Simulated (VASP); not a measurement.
A run of VASP 6.6.1 is set up as follows.

INCAR

```
PREC = Accurate ; ENCUT = 500
EDIFF = 1E-6 ; ISMEAR = -1
SIGMA = 0.05 ; LREAL = False
LASPH = True ; NELM = 120
ALGO = Normal ; ISIF = 2
LWAVE = False ; LCHARG = False
GGA = PS ; NBANDS = 10
GGA_COMPAT = False
```

The input KPOINTS:

```
Automatic mesh
0
Gamma
  9 9 9
```

Contents of POSCAR:

```
Rb
1.0
   -3.0529936667      3.0529936667      2.5575078044
    3.0529936667     -3.0529936667      2.5575078044
    3.0529936667      3.0529936667     -2.5575078044
Rb
1
Direct
    0.0000000000      0.0000000000      0.0000000000
```

Potentials or basis: VASP PAW PBE potentials, release 64 (Rb_sv).

Launch:

```sh
$ cat potpaw_PBE.64/Rb_sv/POTCAR > POTCAR
$ mpirun -np 1 vasp_std > vasp.out
```

(1) What does it give for the band gap on the k mesh?

(2) Estimate the pressure.

Results:

(1) zero (an odd number of electrons rules out a gap without spin polarisation).

(2) -0.2 GPa.

Caveat: the PAW data sets were made with another functional, which shifts forces and pressure a little.

Timing: the PBEsol single point behind this needed 41 s of wall time on one MPI rank of Intel Xeon 8481C. The host was shared with other jobs, which can slow a run.
